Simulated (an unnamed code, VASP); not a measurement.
## Two plane-wave programs on Nb5O

```
Nb O
1.0
     5.14885    0.00000    0.00000
    -2.57443    4.45904    0.00000
     0.00000    0.00000    5.06447
Nb O
5 1
Direct
  0.33333 0.66667 0.00000
  0.66667 0.33333 0.00000
  0.50000 0.00000 0.50000
  0.50000 0.50000 0.50000
  0.00000 0.50000 0.50000
  0.00000 0.00000 0.00000
```

Change from the starting cell: species swapped into the YRh5 type (P6/mmm, No. 191).

Alike in both runs: functional PBE; k mesh 6 × 6 × 4; occupations gaussian, width 0.1 eV; no spin polarisation.

The unnamed code relaxed the structure, and its values are those at the end. VASP's run is a single point on that final structure, the one shown.

|  | VASP | unnamed code |
| --- | --- | --- |
| version | VASP 6.6.1 | unnamed code |
| potentials or method | VASP PAW PBE potentials, release 64 (Nb_sv, O) | scalar-relativistic, plane waves, PAW |
| plane-wave cutoff (eV) | 520 | 420 |
| valence electrons in the cell | 71 | 71 |

|  | VASP | unnamed code | unnamed code less VASP |
| --- | --- | --- | --- |
| gap on the k mesh at the Fermi level (eV) | none | none | - |
| pressure (GPa) | -0.1 | 0.1 | +0.18 |

A gap of «none» marks a metal or a gap that the smearing closes. The functional is the same, so the differences come from potentials, cutoffs and numerics.

Cost of the runs:

- unnamed code: 79 s of wall time on 1 thread of an Arm Neoverse V1, started by `dft run input.yaml --threads 1 --pin off --max-ram 2560MiB --backend cpu --events-out ev --progress --plain --runs-dir out`.

Each time is that of a single run on a host shared with other jobs, which can slow it. The unnamed code's time covers its whole relaxation, of 12 steps. The unnamed code was a development build.
